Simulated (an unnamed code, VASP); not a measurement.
## One calculation of BaTe, two programs

```
CELL_PARAMETERS angstrom
0.00000 3.42133 3.42133
3.42133 0.00000 3.42133
3.42133 3.42133 0.00000
ATOMIC_POSITIONS crystal
Ba 0.00000 0.00000 0.00000
Te 0.50000 0.50000 0.50000
```

Change from the starting cell: volume scaled by 1.01, PAW files.

Alike in both runs: task electric field gradients; functional PBEsol; k mesh 10 × 10 × 10; occupations fermi-dirac, width 0.05 eV; no spin polarisation.

```csv
,VASP,unnamed code
version,VASP 6.6.1,unnamed code
potentials or method,"VASP PAW PBE potentials, release 64 (Ba_sv, Te)","PAW with the unnamed code's default frozen-core files, scalar-relativistic"
plane-wave cutoff (eV),520,420
valence electrons in the cell,16,26
```

The unnamed code gave:

| Item | Value |
| --- | --- |
| pressure (GPa) | 1.5 |

**Question.** What did VASP give for the same quantities?

**Answer.** Pressure (GPa): 2.0.

VASP's potentials were made for PBE, not for PBEsol. VASP's potentials hold 16 valence electrons a cell and the unnamed code's 26, so a difference there can come from the potentials and not from the codes.

Neither program's run includes spin-orbit coupling.

Cost of the runs:

|  | VASP | unnamed code |
| --- | --- | --- |
| wall time | not given | 4.8 s |
| run on | 1 core | 1 thread |
| processor | Intel Xeon Platinum 8559C (Emerald Rapids) | Intel Xeon Platinum 8488C (Sapphire Rapids) |
| launch command | `mpirun -np 1 vasp_std > vasp.out` | `dft run input.yaml --threads 1 --pin off --max-ram 3072MiB --backend cpu --events-out ev --progress --plain --runs-dir out` |

Each time is that of a single run on a shared host, so it is rough. A run may also have computed things that aren't shown. The unnamed code was a development build.
